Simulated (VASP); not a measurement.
Ta2N:

```xyz
3
Lattice="3.1129 0.0000 0.0000 -1.5564 2.6958 0.0000 0.0000 0.0000 4.8698" Properties=species:S:1:pos:R:3 pbc="T T T"
Ta    0.0000    1.7972    1.2404
Ta    1.5564    0.8986    3.6294
N     0.0000    0.0000    0.0000
```

Base run:

```yaml
Program: VASP 6.6.1
Functional: r2SCAN
Potentials_or_basis: VASP PAW PBE potentials, release 64 (Ta_sv_GW, N)
Cutoff: 770 eV
k_mesh: 10 × 10 × 6
Occupations: fermi-dirac, width 0.05 eV
Spin: no spin polarisation
Hubbard_terms: Ta d U = 5.0 eV
```

Its results: band gap on the k mesh zero (an odd number of electrons rules out a gap without spin polarisation); pressure 9.3 GPa; largest force 0.726 eV/Å.

Question: The run is repeated on the same cell with these changes: hubbard terms from Ta d U = 5.0 eV to none; dispersion from none to D3(BJ). What comes out?

Answer: Band gap on the k mesh zero (an odd number of electrons rules out a gap without spin polarisation); pressure -8.3 GPa; largest force 0.147 eV/Å.

Several settings changed at once.

Caveats: the PAW data sets were made with another functional, which shifts forces and pressure a little; spin-orbit coupling is left out, which moves the levels of the heavy elements; the stress differs along the axes, from 7 to 15 GPa (at least some runs); U without spin polarisation on a metal has little footing (at least some runs); three body term missing (at least some runs); the cell stands under tension (at least some runs).

Wall time of the runs with 3 atoms in the input: r2SCAN+D3(BJ) single point, 8.9 min on one MPI rank of AMD EPYC 7R43 (Zen 3); r2SCAN+U single point, 12 min on one MPI rank of Intel Xeon Platinum 8259CL (Skylake/Cascade Lake). Launch command: `mpirun -np 1 vasp_std > vasp.out`. The times give a sense of scale, and aren't a controlled comparison. The hosts were shared with other jobs, which can slow a run.
